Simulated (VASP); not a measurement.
# MnS (Fm-3m) in VASP: a series of runs, part 3 of 3

VASP 6.6.1.

## (5) Single point, BLYP+D4, collinear spin, ferromagnetic start

This run uses another cell than the first one, of 15.36 Å³/atom.

The input, INCAR:

```
SYSTEM = MnS
PREC     = Accurate       ! precision mode
ENCUT    = 520            ! plane-wave cutoff, eV
EDIFF    = 1E-6           ! SCF threshold, eV
ISMEAR   = -1             ! smearing method
SIGMA    = 0.05           ! smearing width, eV
LREAL    = .FALSE.        ! projectors in reciprocal space
LASPH    = .TRUE.         ! aspherical terms in the spheres
NELM     = 150            ! most SCF steps
ALGO     = Fast           ! electronic algorithm
ISIF     = 2              ! what is computed and relaxed
LWAVE    = .FALSE.        ! write WAVECAR
LCHARG   = .TRUE.         ! write CHGCAR
ISPIN    = 2              ! spin polarisation
MAGMOM   = 4 0            ! initial moments
LORBIT   = 11             ! projections on sites
LMAXMIX  = 4              ! l up to which the mixer works
GGA      = B5             ! functional
ALDAX    = 1.0          
AGGAX    = 1.0          
AGGAC    = 1.0          
ALDAC    = 0.0          
IVDW     = 13             ! dispersion correction
VDW_S6   = 1.0          
VDW_S8   = 2.34076671   
VDW_A1   = 0.44488865   
VDW_A2   = 4.0933009    
LELF     = .TRUE.         ! ELF
LVHAR    = .TRUE.       
NBANDS   = 20             ! bands
```

The input, KPOINTS:

```
Automatic mesh
0
G
  9 9 9
  0 0 0
```

The input, POSCAR:

```
MnS
1.0
    0.0000000000      2.4856542319      2.4856542319
    2.4856542319      0.0000000000      2.4856542319
    2.4856542319      2.4856542319      0.0000000000
Mn S
1 1
Direct
    0.0000000000      0.0000000000      0.0000000000
    0.5000000000      0.5000000000      0.5000000000
```

Potentials or basis: VASP PAW PBE potentials, release 64 (Mn_pv, S).

Started as:

```console
$ cat potpaw_PBE.64/Mn_pv/POTCAR potpaw_PBE.64/S/POTCAR > POTCAR
$ mpirun -np 1 vasp_std > vasp.out
```

OUTCAR:

```text
SYSTEM = MnS
   PREC = Accurate
   ENCUT = 520
   EDIFF = 1E-6
   ISMEAR = -1
   LREAL = .FALSE.
   LASPH = .TRUE.
   NELM = 150
   ISIF = 2
   ISPIN = 2
   LORBIT = 11
   GGA = B5
   IVDW = 13

 ion  position               nearest neighbor table
   1  0.000  0.000  0.000-   2 2.49   2 2.49   2 2.49   2 2.49   2 2.49   2 2.49
   2  0.500  0.500  0.500-   1 2.49   1 2.49   1 2.49   1 2.49   1 2.49   1 2.49

  LATTYP: Found a face centered cubic cell.
 ALAT       =     4.9713084638

  Lattice vectors:

 A1 = (   0.0000000000,   2.4856542319,   2.4856542319)
 A2 = (   2.4856542319,   0.0000000000,   2.4856542319)
 A3 = (   2.4856542319,   2.4856542319,   0.0000000000)

Analysis of symmetry for initial positions (statically):
=====================================================================
 Subroutine PRICEL returns:
 Original cell was already a primitive cell.

 Routine SETGRP: Setting up the symmetry group for a
 face centered cubic supercell.

 Subroutine GETGRP returns: Found 48 space group operations
 (whereof 48 operations were pure point group operations)
[... 1295 lines left out ...]

 [... further k-points ...]

------------------------ aborting loop because EDIFF is reached ----------------------------------------

  DFT-D4 for vdW energy calculation

  Edisp (eV):   -1.76602

  FORCE on cell =-STRESS in cart. coord.  units (eV):
  Direction    XX          YY          ZZ          XY          YZ          ZX
  --------------------------------------------------------------------------------------
  -------------------------------------------------------------------------------------
  Total      -0.00349    -0.00349    -0.00349    -0.00000    -0.00000     0.00000
  in kB      -0.18207    -0.18207    -0.18207    -0.00000    -0.00000     0.00000
  external pressure =       -0.18 kB  Pullay stress =        0.00 kB

 VOLUME and BASIS-vectors are now :
 -----------------------------------------------------------------------------
  energy-cutoff  :      520.00
  volume of cell :       30.72
      direct lattice vectors                 reciprocal lattice vectors
     0.000000000  2.485654232  2.485654232    -0.201154285  0.201154285  0.201154285
     2.485654232  0.000000000  2.485654232     0.201154285 -0.201154285  0.201154285
     2.485654232  2.485654232  0.000000000     0.201154285  0.201154285 -0.201154285

 POSITION                                       TOTAL-FORCE (eV/Angst)
 -----------------------------------------------------------------------------------
      0.00000      0.00000      0.00000        -0.000000     -0.000000     -0.000000
      2.48565      2.48565      2.48565         0.000000      0.000000      0.000000
 -----------------------------------------------------------------------------------
    total drift:                               -0.000000      0.000000      0.000000

  FREE ENERGIE OF THE ION-ELECTRON SYSTEM (eV)
  ---------------------------------------------------
  free  energy   TOTEN  =       -14.1624465255 eV

  energy  without entropy=      -14.1512171397  energy(sigma->0) =      -14.15683183

 total charge

# of ion       s       p       d       tot
------------------------------------------
    1        0.241   6.204   5.069  11.514
    2        1.341   2.446   0.000   3.787
--------------------------------------------------
tot          1.582   8.650   5.069  15.301

 magnetization (x)

# of ion       s       p       d       tot
------------------------------------------
    1        0.046   0.034   3.644   3.724
    2        0.026   0.039   0.000   0.065
--------------------------------------------------
tot          0.072   0.073   3.644   3.789
```

OSZICAR:

```text
N       E                     dE             d eps       ncg     rms          rms(c)
DAV:   1     0.162556994080E+03    0.16256E+03   -0.10140E+04  2808   0.102E+03
DAV:   2    -0.513415540813E+01   -0.16769E+03   -0.15741E+03  2944   0.296E+02
DAV:   3    -0.134514405389E+02   -0.83173E+01   -0.82105E+01  3252   0.712E+01
DAV:   4    -0.135457631597E+02   -0.94323E-01   -0.94263E-01  3116   0.772E+00
DAV:   5    -0.135470160022E+02   -0.12528E-02   -0.12528E-02  3176   0.928E-01    0.127E+01
RMM:   6    -0.126104300474E+02    0.93659E+00   -0.33293E+00  3424   0.138E+01    0.108E+01
RMM:   7    -0.124044889515E+02    0.20594E+00   -0.45725E-01  3204   0.528E+00    0.595E+00
RMM:   8    -0.123958846206E+02    0.86043E-02   -0.22701E-02  3434   0.100E+00    0.329E+00
RMM:   9    -0.123966680146E+02   -0.78339E-03   -0.10265E-02  3354   0.789E-01    0.507E-01
RMM:  10    -0.123963144860E+02    0.35353E-03   -0.20945E-03  3310   0.319E-01    0.157E-01
RMM:  11    -0.123963523876E+02   -0.37902E-04   -0.45015E-04  3325   0.145E-01    0.934E-02
RMM:  12    -0.123964078797E+02   -0.55492E-04   -0.63623E-05  3452   0.643E-02    0.306E-02
RMM:  13    -0.123964178512E+02   -0.99715E-05   -0.11533E-05  3515   0.307E-02    0.175E-02
RMM:  14    -0.123964231490E+02   -0.52978E-05   -0.68555E-06  3226   0.231E-02    0.806E-03
RMM:  15    -0.123964235244E+02   -0.37546E-06   -0.96980E-07  2408   0.908E-03
   1 F= -.14162447E+02 E0= -.14156832E+02  d E =-.112294E-01  mag=     4.0149
```

stdout:

```text
POSCAR found type information on POSCAR MnS
 POSCAR found :  2 types and       2 ions
 scaLAPACK will be used
 -----------------------------------------------------------------------------
|                                                                             |
|                                                                             |
|     You enforced a specific xc type in the INCAR file but a different       |
|     I HOPE YOU KNOW WHAT YOU ARE DOING!                                     |
|                                                                             |
 -----------------------------------------------------------------------------

 LDA part: xc-table for (Slater(with rela. corr.)+VWN5), standard interpolation
 POSCAR, INCAR and KPOINTS ok, starting setup
 FFT: planning ... GRIDC
 FFT: planning ... GRID_SOFT
 FFT: planning ... GRID
 WAVECAR not read
 entering main loop
```

It took 1.9 min on 1 thread of Oxide Virtual Turin-like, shared host; peak memory 0.15 GiB.

Results:

```
Free energy                                           : -14.1624 eV
Pressure                                              : 0.0 GPa
Net moment                                            : 4.02 μB per cell
Site moments                                          : Mn +3.72; S +0.07 μB
Valence electrons inside the program's atomic spheres : Mn 11.51; S 3.79
Dispersion energy per atom                            : -0.883 eV
```

Caveat: the PAW data sets were made with another functional, which shifts forces and pressure a little; a cell with one magnetic atom can't hold antiferromagnetic order, which such compounds often take; semilocal functionals often make such compounds metallic where correlation or magnetic order opens a gap, which also shifts bond lengths. With open d or f shells a metallic result of BLYP can be an artefact of self-interaction; +U or a hybrid may open a gap.

## (6) Single point, RPBE, collinear spin, ferromagnetic start

This run uses another cell than the first one, of 16.61 Å³/atom.

The input, INCAR:

```
SYSTEM = MnS
ALGO = Fast
EDIFF = 1E-7
ENCUT = 520
GGA = RP
ISIF = 2
ISMEAR = -1
ISPIN = 2
LASPH = .True.
LCHARG = .False.
LMAXMIX = 4
LORBIT = 11
LREAL = .False.
LWAVE = .False.
MAGMOM = 4 0
NBANDS = 20
NELM = 150
PREC = Accurate
SIGMA = 0.05
```

The input, KPOINTS:

```
k-points
0
Gamma
  9 9 9
  0 0 0
```

The input, POSCAR:

```
MnS
1.0
    0.0000000000      2.5513320201      2.5513320201
    2.5513320201      0.0000000000      2.5513320201
    2.5513320201      2.5513320201      0.0000000000
Mn S
1 1
Direct
    0.0000000000      0.0000000000      0.0000000000
    0.5000000000      0.5000000000      0.5000000000
```

Potentials or basis: VASP PAW PBE potentials, release 64 (Mn_pv, S).

Started as:

```console
$ cat potpaw_PBE.64/Mn_pv/POTCAR potpaw_PBE.64/S/POTCAR > POTCAR
$ mpirun -np 1 vasp_std > vasp.out
```

Wall time 90 s (1 thread of Oxide Virtual Turin-like, shared host); peak memory 0.15 GiB.

The run converged. Its results:

| Property | Result |
| --- | --- |
| Free energy | -13.4321 eV |
| Pressure | 4.4 GPa |
| Net moment | 4.62 μB per cell |
| Site moments | Mn +4.19; S +0.10 μB |
| Valence electrons inside the program's atomic spheres | Mn 11.35; S 3.76 |

Levels at points of the mesh, in eV from the Fermi level:
Spin up:
```
           k point  band 8  band 9  band 10  band 11  band 12  band 13  band 14  band 15  band 16  band 17
(0.00, 0.00, 0.00)   -3.40   -3.40    -2.01    -2.01    -2.01     2.21     8.64     8.64     8.64    10.70
```
Spin down:
| k point | band 3 | band 4 | band 5 | band 6 | band 7 | band 8 | band 9 | band 10 | band 11 | band 12 |
| --- | --- | --- | --- | --- | --- | --- | --- | --- | --- | --- |
| (0.00, 0.00, 0.00) | -46.30 | -14.77 | -1.80 | -1.80 | -1.80 | 0.20 | 0.20 | 0.20 | 0.25 | 0.25 |

Caveat: the cell stands under pressure; the PAW data sets were made with another functional, which shifts forces and pressure a little; a cell with one magnetic atom can't hold antiferromagnetic order, which such compounds often take; semilocal functionals often make such compounds metallic where correlation or magnetic order opens a gap, which also shifts bond lengths.

## (7) Summary

| task | level | cell | k mesh | cutoff (eV) | grid for exact exchange (PRECFOCK) | share of exact exchange | screening parameter | gap on the mesh (eV) | pressure (GPa) | moment (μB) |
| --- | --- | --- | --- | --- | --- | --- | --- | --- | --- | --- |
| single point | revPBE+D3(BJ) | a = 3.551 Å, angles 60.0°, 2 atoms | 7 × 7 × 7 | 520 | - | - | - | none | 0.0 | 4.47 |
| relaxation of cell and atoms | revPBE | relaxed from a = 3.683 Å, angles 60.0°, 2 atoms | 7 × 7 × 7 | 600 | - | - | - | none | 0.0 | 4.71 |
| single point | PBE-based screened hybrid with 15 % exact exchange | a = 3.683 Å, angles 60.0°, 2 atoms | 5 × 5 × 5 | 400 | Normal | 0.15 | 0.20787 1/Å | 0.40 | 1.0 | 4.99 |
| single point | BLYP+D4 | a = 3.515 Å, angles 60.0°, 2 atoms | 9 × 9 × 9 | 520 | - | - | - | none | 0.0 | 4.02 |
| single point | RPBE | a = 3.608 Å, angles 60.0°, 2 atoms | 9 × 9 × 9 | 520 | - | - | - | none | 4.4 | 4.62 |

Alike in all rows: potentials or basis VASP PAW PBE potentials, release 64 (Mn_pv, S); spin collinear, ferromagnetic start; smearing fermi-dirac 0.05 eV.

Caveats: the PAW data sets were made with another functional, which shifts forces and pressure a little; a cell with one magnetic atom can't hold antiferromagnetic order, which such compounds often take; semilocal functionals often make such compounds metallic where correlation or magnetic order opens a gap, which also shifts bond lengths (at least some runs); an odd mesh through Γ misses points on the zone boundary, where band edges can lie (at least some runs); the cell stands under pressure (at least some runs).

Absolute energies hang on the potentials; compare differences alone.
